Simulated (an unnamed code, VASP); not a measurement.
## One calculation of Hf3Si2F, two programs

INCAR

```
PREC = Accurate
ENCUT = 600
EDIFF = 1E-6
ISMEAR = 0
SIGMA = 0.1
LREAL = False
LASPH = True
NELM = 60
ALGO = Normal
ISIF = 3
LWAVE = False
LCHARG = False
GGA = PE
IBRION = 2
NSW = 90
EDIFFG = -0.04
```

The input KPOINTS:

```
regular mesh
0
Gamma
  6 6 2
```

Contents of POSCAR:

```
Hf3Si2F
1.0
    4.0947101400      0.0000000000      0.0000000000
   -2.0473550700      3.5461230100      0.0000000000
    0.0000000000      0.0000000000      8.9201158700
Hf Si F
3 2 1
Direct
    0.6666666700      0.3333333300      0.5000000000
    0.0000000000      0.0000000000      0.0000000000
    0.0000000000      0.0000000000      0.5000000000
    0.3333333300      0.6666666700      0.2516720000
    0.3333333300      0.6666666700      0.7483280000
    0.6666666700      0.3333333300      0.0000000000
```

Input for the unnamed code:

```yaml
crystal:
  lattice:
    - [4.09471014, 0.0, 0.0]
    - [-2.04735507, 3.54612301, 0.0]
    - [0.0, 0.0, 8.92011587]
  atoms:
    - { symbol: Hf, position: [0.66666667, 0.33333333, 0.5] }
    - { symbol: Hf, position: [0.0, 0.0, 0.0] }
    - { symbol: Hf, position: [0.0, 0.0, 0.5] }
    - { symbol: Si, position: [0.33333333, 0.66666667, 0.251672] }
    - { symbol: Si, position: [0.33333333, 0.66666667, 0.748328] }
    - { symbol: F, position: [0.66666667, 0.33333333, 0.0] }
basis:
  ecutwfc: 420
kpoints:
  mp_grid: { grid: [6, 6, 2] }
hamiltonian:
  xc: pbe
scf:
  occupations: { method: gaussian, width: 0.1 }
  lower_state_search: "off"
output:
  forces: true
  stress: true
  eigenvalues: true
relax:
  adjacent_minimum: "off"
  f_tol: 0.04
  max_steps: 70
  cell: { stress_tol: 0.4 }
```

Change from the starting cell: species swapped into the Sr2Al3Ge type (P-6m2, No. 187).

Alike in both runs: task relaxation of cell and atoms; functional PBE; k mesh 6 × 6 × 2; occupations gaussian, width 0.1 eV; no spin polarisation.

|  | VASP | unnamed code |
| --- | --- | --- |
| version | VASP 6.6.1 | unnamed code |
| potentials or method | VASP PAW PBE potentials, release 64 (Hf_pv, Si, F), cutoff 600 eV | scalar-relativistic, plane waves, PAW |
| valence electrons in the cell | 45 | 93 |

VASP gave:

| Property | Result |
| --- | --- |
| gap on the k mesh at the Fermi level, each at its own relaxed structure (eV) | none |
| relaxed volume (Å³/atom) | 17.22 |
| relaxed length of the cell vector where the two differ most in proportion (Å) | 4.499 |

Task: Estimate the unnamed code's values.

Result: gap on the k mesh at the Fermi level, each at its own relaxed structure (eV): none; relaxed volume (Å³/atom): 17.26; relaxed length of the cell vector where the two differ most in proportion (Å): 4.504.

A gap of «none» marks a metal or a gap that the smearing closes. VASP's potentials hold 45 valence electrons a cell and the unnamed code's 93, so a difference there can come from the potentials and not from the codes.

Spin-orbit coupling is off throughout. Noted on VASP's run: the volume moved by over 15 %.

Time and hardware:

|  | unnamed code | VASP |
| --- | --- | --- |
| wall time | 97 s | not given |
| run on | 1 thread | 1 core |
| processor | Intel Xeon 6975P-C (Granite Rapids) | Intel Xeon Platinum 8259CL (Skylake/Cascade Lake) |
| launch command | `dft run input.yaml --threads 1 --pin off --max-ram 2560MiB --backend cpu --events-out ev --progress --plain --runs-dir out` | `mpirun -np 1 vasp_std > vasp.out` |

Each run was timed once on a shared host, so it is rough. The unnamed code's time covers its whole relaxation, of 13 steps. The unnamed code was a development build. These times show the scale of the cost.
